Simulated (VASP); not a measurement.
Set up this calculation in VASP 6.6.1, as the native input.

```
Task                   : single point
Functional             : PBE
Dispersion             : D3(BJ)
Potentials or basis    : VASP PAW PBE potentials, release 64 (O, H)
Cutoff                 : 520 eV
k mesh                 : 2 × 3 × 1
Occupations            : gaussian, width 0.05 eV
Spin                   : no spin polarisation
Dipole correction      : yes
Further INCAR settings : ALGO = Normal; EDIFF = 1e-06; NBANDS = 11; NELMDL = -8
```

The structure of OH2 lies in POSCAR:

```
H2O
1.0
    7.1741418973      0.0000000000      0.0000000000
    0.0000000000      5.0728843847      0.0000000000
    0.0000000000      0.0000000000     24.9467064229
O H
1 2
Direct
    0.5466265151      0.8791007973      0.6078709859
    0.7424345921      0.6910621210      0.5776905469
    0.4579067589      0.7757746019      0.6281930182
```

These files were run (other wordings do the same):

INCAR

```
  PREC = Accurate
  ENCUT = 520
  EDIFF = 1E-6
  ISMEAR = 0
  SIGMA = 0.05
  LREAL = False
  LASPH = True
  NELM = 120
  ALGO = Normal
  ISIF = 2
  LWAVE = False
  LCHARG = False
  LDIPOL = True
  IDIPOL = 3
  DIPOL = 0.5 0.5 0.605
  GGA = PE
  IVDW = 12
  NBANDS = 11
  GGA_COMPAT = False
  NELMDL = -8
```

KPOINTS

```
regular mesh
0
Gamma
  2 3 1
```

Potentials or basis: VASP PAW PBE potentials, release 64 (O, H).

Launch:

```bash
$ cat potpaw_PBE.64/O/POTCAR potpaw_PBE.64/H/POTCAR > POTCAR
$ mpirun -np 1 vasp_std > vasp.out
```

Results of the run:

* Largest force: 3.895 eV/Å
* Gap between the frontier levels: 1.35 eV (least direct gap 1.36 eV)
* Dispersion energy per atom: -0.005 eV

Caveat: the k points lie up to 0.44 Å⁻¹ apart.

It took 2 min on 1 thread of Intel Xeon 8481C, with other jobs on the host, peak memory 0.78 GiB.
